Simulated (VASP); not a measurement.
# Ti2Al6H in VASP: single point with PBE+D3(BJ)

Aim: the single point of Ti2Al6H with PBE+D3(BJ).

Everything below comes from runs of VASP 6.6.1. Logs are shortened: lines on timing, memory, paths and dates and some standing lists are left out, and cuts for length are marked.

**1. The cell of the first run**

The cell holds a slab with vacuum, 9 atoms: a = 5.024 Å, b = 5.024 Å, c = 21.219 Å, α = 90.00°, β = 90.00°, γ = 64.55°.

**2. Single point, PBE+D3(BJ)**

Contents of INCAR:

```
SYSTEM = Ti2Al6H
PREC = Accurate ; ENCUT = 400
EDIFF = 1E-6 ; ISMEAR = 0
SIGMA = 0.1 ; LREAL = .False.
LASPH = .True. ; NELM = 120
ALGO = Normal ; ISIF = 2
LWAVE = .False. ; LCHARG = .False.
LDIPOL = .True. ; IDIPOL = 3
DIPOL = 0.5 0.5 0.312 ; GGA = PE
IVDW = 12 ; NBANDS = 32
GGA_COMPAT = .False. ; NELMDL = -8
```

Contents of KPOINTS:

```
Automatic mesh
0
Gamma
  6 6 1
  0.5 0.5 0
```

Contents of POSCAR:

```
Ti2Al6H
1.0
    5.0241861190      0.0000000000      0.0000000000
    2.1588814530      4.5367033218      0.0000000000
    0.0000000000      0.0000000000     21.2187109014
Al Ti H
6 2 1
Direct
    0.5000000000      0.0000000000      0.1885128658
    0.0000000000      0.5000000000      0.1885128658
    0.0000000000      0.0000000000      0.2517328341
    0.0000000000      0.5000000000      0.3193548961
    0.5000000000      0.0000000000      0.3193548961
    0.5000000000      0.5000000000      0.3826203646
    0.5000000000      0.5000000000      0.2517328341
    0.0000000000      0.0000000000      0.3797002555
    0.5000000000      0.8333333333      0.5287178356
```

Potentials or basis: VASP PAW PBE potentials, release 64 (Al, Ti_sv, H).

Started as:

```console
> cat potpaw_PBE.64/Al/POTCAR potpaw_PBE.64/Ti_sv/POTCAR potpaw_PBE.64/H/POTCAR > POTCAR
> mpirun -np 1 vasp_std > vasp.out
```

OUTCAR:

```text
SYSTEM = Ti2Al6H
   PREC = Accurate
   ENCUT = 400
   EDIFF = 1E-6
   ISMEAR = 0
   LREAL = .False.
   LASPH = .True.
   NELM = 120
   ISIF = 2
   GGA = PE
   IVDW = 12
   NELMDL = -8
 IVDW          = 12

 ion  position               nearest neighbor table
   1  0.500  0.000  0.189-   2 2.68   2 2.68   5 2.78   7 2.85   7 2.85   3 2.85   3 2.85
   2  0.000  0.500  0.189-   1 2.68   1 2.68   4 2.78   3 2.85   3 2.85   7 2.85   7 2.85
   3  0.000  0.000  0.252-   7 2.68   7 2.68   8 2.72   2 2.85   2 2.85   1 2.85   1 2.85   4 2.89
                             4 2.89   5 2.89   5 2.89
   4  0.000  0.500  0.319-   5 2.68   5 2.68   2 2.78   8 2.82   8 2.82   6 2.85   6 2.85   3 2.89
                             3 2.89   7 2.89   7 2.89
   5  0.500  0.000  0.319-   4 2.68   4 2.68   1 2.78   8 2.82   8 2.82   6 2.85   6 2.85   7 2.89
                             7 2.89   3 2.89   3 2.89
   6  0.500  0.500  0.383-   8 2.68   8 2.68   7 2.78   5 2.85   5 2.85   4 2.85   4 2.85
   7  0.500  0.500  0.252-   3 2.68   3 2.68   6 2.78   1 2.85   1 2.85   2 2.85   2 2.85   5 2.89
                             5 2.89   4 2.89   4 2.89
   8  0.000  0.000  0.380-   6 2.68   6 2.68   3 2.72   4 2.82   4 2.82   5 2.82   5 2.82
   9  0.500  0.833  0.529-

  LATTYP: Found a base centered orthorhombic cell.
 ALAT       =     5.3657849248
 B/A-ratio  =     1.5833231892
 C/A-ratio  =     3.9544467769

  Lattice vectors:

 A1 = (  -2.1588814530,  -4.5367033218,   0.0000000000)
 A2 = (   5.0241861190,   0.0000000000,   0.0000000000)
 A3 = (   0.0000000000,   0.0000000000,  21.2187109014)

Analysis of symmetry for initial positions (statically):
=====================================================================
 Subroutine PRICEL returns:
 Original cell was already a primitive cell.

 Routine SETGRP: Setting up the symmetry group for a
 base centered orthorhombic supercell.

 Subroutine GETGRP returns: Found  1 space group operations
 (whereof  1 operations were pure point group operations)
 out of a pool of  8 trial point group operations.

The static configuration has the point symmetry C_1 .

Analysis of symmetry for dynamics (positions and initial velocities):
=====================================================================
 Subroutine PRICEL returns:
 Original cell was already a primitive cell.

 Routine SETGRP: Setting up the symmetry group for a
 base centered orthorhombic supercell.

 Subroutine GETGRP returns: Found  1 space group operations
 (whereof  1 operations were pure point group operations)
 out of a pool of  8 trial point group operations.

The dynamic configuration has the point symmetry C_1 .

 Subroutine INISYM returns: Found  1 space group operations
 (whereof  1 operations are pure point group operations),
 and found     1 'primitive' translations

----------------------------------------------------------------------------------------

                                     Primitive cell

  volume of cell :     483.6432

  direct lattice vectors                    reciprocal lattice vectors
     5.024186119  0.000000000  0.000000000     0.199037212 -0.094715858  0.000000000
     2.158881453  4.536703322  0.000000000     0.000000000  0.220424376  0.000000000
     0.000000000  0.000000000 21.218710901     0.000000000  0.000000000  0.047128216

  length of vectors
     5.024186119  5.024186119 21.218710901     0.220424376  0.220424376  0.047128216

  position of ions in fractional coordinates (direct lattice)
     0.500000000  0.000000000  0.188512866
     1.000000000  0.500000000  0.188512866
     0.000000000  0.000000000  0.251732834
     1.000000000  0.500000000  0.319354896
     0.500000000  0.000000000  0.319354896
     0.500000000  0.500000000  0.382620365
     0.500000000  0.500000000  0.251732834
     0.000000000  0.000000000  0.379700255
     0.500000000  0.833333333  0.528717836

  ion indices of the primitive-cell ions
   primitive index   ion index
                 1           1
                 2           2
                 3           3
                 4           4
                 5           5
                 6           6
                 7           7
                 8           8
                 9           9

----------------------------------------------------------------------------------------

 KPOINTS: Automatic mesh

Automatic generation of k-mesh.
 Grid dimensions read from file:
 generate k-points for:    6    6    1

 Generating k-lattice:

  Cartesian coordinates                     Fractional coordinates (reciprocal lattice)
     0.033172869 -0.015785976  0.000000000     0.166666667 -0.000000000  0.000000000
     0.000000000  0.036737396  0.000000000     0.000000000  0.166666667  0.000000000
     0.000000000  0.000000000  0.047128216     0.000000000  0.000000000  1.000000000

  Length of vectors
     0.036737396  0.036737396  0.047128216

  Shift w.r.t. Gamma in fractional coordinates (k-lattice)
     0.500000000  0.500000000  0.000000000

 Subroutine IBZKPT returns following result:
 ===========================================

 Found     18 irreducible k-points:

 Following reciprocal coordinates:
            Coordinates               Weight
  0.083333  0.083333  0.000000      2.000000
  0.250000  0.083333  0.000000      2.000000
 -0.083333 -0.250000  0.000000      2.000000
  0.416667  0.083333  0.000000      2.000000
 -0.083333 -0.416667  0.000000      2.000000
 -0.416667  0.083333  0.000000      2.000000
[... 10 lines left out ...]
  0.416667  0.416667  0.000000      2.000000
 -0.416667  0.416667  0.000000      2.000000
   k-points           NKPTS =     18   k-points in BZ     NKDIM =     18   number of bands    NBANDS=     32
   number of dos      NEDOS =    301   number of ions     NIONS =      9
   total plane-waves  NPLWV = 181440
   dimension x,y,z NGX =    36 NGY =   36 NGZ =  140
   dimension x,y,z NGXF=    72 NGYF=   72 NGZF=  280
   ions per type =               6   2   1
   NGX,Y,Z   is equivalent  to a cutoff of  11.91, 11.91, 10.97 a.u.
   NGXF,Y,Z  is equivalent  to a cutoff of  23.82, 23.82, 21.94 a.u.
 SYSTEM =  Ti2Al6H
   PREC   = accura    normal or accurate (medium, high low for compatibility)
   ISTART =      0    job   : 0-new  1-cont  2-samecut
   ICHARG =      2    charge: 1-file 2-atom 10-const
   ISPIN  =      1    spin polarized calculation?
   LNONCOLLINEAR =      F non collinear calculations
   LSORBIT =      F    spin-orbit coupling
   LASPH  =      T    aspherical Exc in radial PAW
   ENCUT  =  400.0 eV  29.40 Ry    5.42 a.u.   8.19  8.19 34.60*2*pi/ulx,y,z
   NELM   =    120;   NELMIN=  2; NELMDL= -8     # of ELM steps
   EDIFF  = 0.1E-05   stopping-criterion for ELM
   LREAL  =      F    real-space projection
   EDIFFG = 0.1E-04   stopping-criterion for IOM
   NSW    =      0    number of steps for IOM
   IBRION =     -1    ionic relax: 0-MD 1-quasi-New 2-CG
   NFREE  =      0    steps in history (QN), initial steepest desc. (CG)
   ISIF   =      2    stress and relaxation
   ISYM   =      2    0-nonsym 1-usesym 2-fastsym
   POTIM  = 0.5000    time-step for ionic-motion
   TEBEG  =    0.0;   TEEND  =   0.0 temperature during run
   PSTRESS=    0.0 pullay stress
   NELECT =      43.0000    total number of electrons
   NUPDOWN=      -1.0000    fix difference up-down
   EMIN   =  10.00;   EMAX   =-10.00  energy-range for DOS
   EFERMI =   0.00;   METHOD = LEGACY
   ISMEAR =     0;   SIGMA  =   0.10  broadening in eV -4-tet -1-fermi 0-gaus
   EFERMI_NEDOS =   21; number of points for ismear=-14 and -15
   IALGO  =     38    algorithm
   IMIX   =      4    mixing-type and parameters
     AMIX     =   0.40;   BMIX     =  1.00
     AMIX_MAG =   1.60;   BMIX_MAG =  1.00
  volume/ion in A,a.u.               =      53.74       362.64
  Fermi-wavevector in a.u.,A,eV,Ry     =   0.730672  1.380770  7.263905  0.533882
  Thomas-Fermi vector in A             =   1.822700
   LORBIT       =      0    0 simple, 1 ext, 2 COOP (PROOUT), +10 PAW based schemes
   GGA     = PE    functional components
   LHFCALC =     F    Hartree Fock is set to
   AEXX    =    0.0000 exact exchange contribution
   IVDW    =    12    specifies the selected vdW correction
   LEPSILON=     F    determine dielectric tensor
   LRPA    =     F    only Hartree local field effects (RPA)
 non-spin polarized calculation
 Gauss-broadening in eV      SIGMA  =   0.10
  energy-cutoff  :      400.00
  volume of cell :      483.64
 maximum number of plane-waves:      8818
 NGX is ok and might be reduce to    36

 dipolmoment           0.000000      0.000000     -0.147538 electrons x Angstroem

 number of electron      43.0000003 magnetization

 dipolmoment           0.000000      0.000000      0.251446 electrons x Angstroem

 Free energy of the ion-electron system (eV)
  ---------------------------------------------------
  ext. energy  EPLUGINS =         0.00000000
  ---------------------------------------------------
  free energy    TOTEN  =       -36.90601525 eV

  energy without entropy =      -36.87229123  energy(sigma->0) =      -36.88915324

 E-fermi :  -1.4584     XC(G=0):  -4.0967

 val. band max:       -1.4795894492   @ k =  -0.0833   0.0833   0.0000
 cond. band min:      -1.3956622650   @ k =  -0.2500   0.4167   0.0000
 fundamental gap:      0.0839271842
 Fermi energy:        -1.4584264068

 k-point     1 :       0.0833    0.0833    0.0000
  band No.  band energies     occupation
      1     -58.4601      2.00000
      2     -58.0560      2.00000
      3     -34.8860      2.00000
      4     -34.7542      2.00000
      5     -34.5977      2.00000
      6     -34.4738      2.00000
[... 24 lines left out ...]
     31       1.1753      0.00000
     32       1.5671      0.00000

 k-point     2 :       0.2500    0.0833    0.0000
  band No.  band energies     occupation
      1     -58.4601      2.00000
      2     -58.0560      2.00000
      3     -34.8860      2.00000
      4     -34.7545      2.00000
      5     -34.5980      2.00000
      6     -34.4737      2.00000
[... 24 lines left out ...]
     31       1.3536      0.00000
     32       1.4314      0.00000

 k-point     3 :      -0.0833   -0.2500    0.0000
  band No.  band energies     occupation
      1     -58.4601      2.00000
      2     -58.0560      2.00000
      3     -34.8860      2.00000
      4     -34.7545      2.00000
      5     -34.5981      2.00000
      6     -34.4737      2.00000
[... 24 lines left out ...]
     31       1.3498      0.00000
     32       1.4368      0.00000

 k-point     4 :       0.4167    0.0833    0.0000
  band No.  band energies     occupation
      1     -58.4600      2.00000
      2     -58.0560      2.00000
      3     -34.8859      2.00000
      4     -34.7547      2.00000
      5     -34.5988      2.00000
      6     -34.4735      2.00000
[... 24 lines left out ...]
     31       1.3468      0.00000
     32       1.5507      0.00000

 k-point     5 :      -0.0833   -0.4167    0.0000
  band No.  band energies     occupation
      1     -58.4600      2.00000
      2     -58.0560      2.00000
      3     -34.8859      2.00000
      4     -34.7547      2.00000
      5     -34.5988      2.00000
      6     -34.4735      2.00000
[... 374 lines left out ...]
     31       1.3031      0.00000
     32       1.8240      0.00000

 k-point    16 :      -0.2500    0.2500    0.0000
  band No.  band energies     occupation
      1     -58.4600      2.00000
      2     -58.0559      2.00000
      3     -34.8859      2.00000
      4     -34.7547      2.00000
      5     -34.5991      2.00000
      6     -34.4734      2.00000
[... 24 lines left out ...]
     31       1.6580      0.00000
     32       1.9280      0.00000

 k-point    17 :       0.4167    0.4167    0.0000
  band No.  band energies     occupation
      1     -58.4601      2.00000
      2     -58.0560      2.00000
      3     -34.8859      2.00000
      4     -34.7552      2.00000
      5     -34.5980      2.00000
      6     -34.4736      2.00000
[... 24 lines left out ...]
     31       1.7171      0.00000
     32       1.7896      0.00000

 k-point    18 :      -0.4167    0.4167    0.0000
  band No.  band energies     occupation
      1     -58.4601      2.00000
      2     -58.0560      2.00000
      3     -34.8859      2.00000
      4     -34.7552      2.00000
      5     -34.5983      2.00000
      6     -34.4735      2.00000
[... 24 lines left out ...]
     31       1.8340      0.00000
     32       2.2297      0.00000

------------------------ aborting loop because EDIFF is reached ----------------------------------------

 vacuum level on the upper side and lower side of the slab       (xc-potential included)         0.796        -1.139

 Edisp (eV)   -2.02161

 E8    (eV) :    -0.9629

  FORCE on cell =-STRESS in cart. coord.  units (eV):
  Direction    XX          YY          ZZ          XY          YZ          ZX
  --------------------------------------------------------------------------------------
  -------------------------------------------------------------------------------------
  Total      -5.13075    -3.13265    -3.97479    -1.83139    -0.22715    -0.44382
  in kB     -16.99677   -10.37761   -13.16739    -6.06690    -0.75248    -1.47025
  external pressure =      -13.51 kB  Pullay stress =        0.00 kB

 VOLUME and BASIS-vectors are now :
 -----------------------------------------------------------------------------
  energy-cutoff  :      400.00
  volume of cell :      483.64
      direct lattice vectors                 reciprocal lattice vectors
     5.024186119  0.000000000  0.000000000     0.199037212 -0.094715858  0.000000000
     2.158881453  4.536703322  0.000000000     0.000000000  0.220424376  0.000000000
     0.000000000  0.000000000 21.218710901     0.000000000  0.000000000  0.047128216

 POSITION                                       TOTAL-FORCE (eV/Angst)
 -----------------------------------------------------------------------------------
      2.51209      0.00000      4.00000         0.004107     -0.051734      0.502207
      1.07944      2.26835      4.00000        -0.039368      0.015009      0.521301
      0.00000      0.00000      5.34145        -0.011972      0.011213     -0.533902
      1.07944      2.26835      6.77630         0.056706     -0.015264     -0.009516
      2.51209      0.00000      6.77630         0.001472      0.038494     -0.126531
      3.59153      2.26835      8.11871         0.006790      0.060695      0.287817
      3.59153      2.26835      5.34145         0.030156      0.042999     -0.468381
      0.00000      0.00000      8.05675         0.098482     -0.037239      0.624614
      4.31116      3.78059     11.21871        -0.146372     -0.064172     -0.797607
 -----------------------------------------------------------------------------------
    total drift:                                0.000049      0.000054      0.000574

  FREE ENERGIE OF THE ION-ELECTRON SYSTEM (eV)
  ---------------------------------------------------
  free  energy   TOTEN  =       -38.9276295159 eV

  energy  without entropy=      -38.8939055046  energy(sigma->0) =      -38.91076751

 vacuum level on the upper side and lower side of the slab         4.577         2.588
```

Run time: 8.1 min. Hardware: 1 thread of Intel Xeon (Emerald Rapids), shared host; peak memory 0.53 GiB.

What came out:

- Free energy: -38.9276 eV
- Largest force: 0.813 eV/Å
- Band gap on the k mesh: zero (an odd number of electrons rules out a gap without spin polarisation)
- Dispersion energy per atom: -0.225 eV

Forces in eV/Å, atoms in the order of the input:
```
Al   0.004 -0.052  0.502
Al  -0.039  0.015  0.521
Al  -0.012  0.011 -0.534
Al   0.057 -0.015 -0.010
Al   0.001  0.038 -0.127
Al   0.007  0.061  0.288
Ti   0.030  0.043 -0.468
Ti   0.098 -0.037  0.625
H   -0.146 -0.064 -0.798
```

Levels at points of the mesh, in eV from the Fermi level:
```csv
k point,band 19,band 20,band 21,band 22,band 23,band 24
"(0.08, 0.08, 0.00)",-1.03,-0.79,-0.44,-0.38,-0.15,0.63
```

The gap in the log of VASP goes by the Fermi energy; the results here count the filled bands.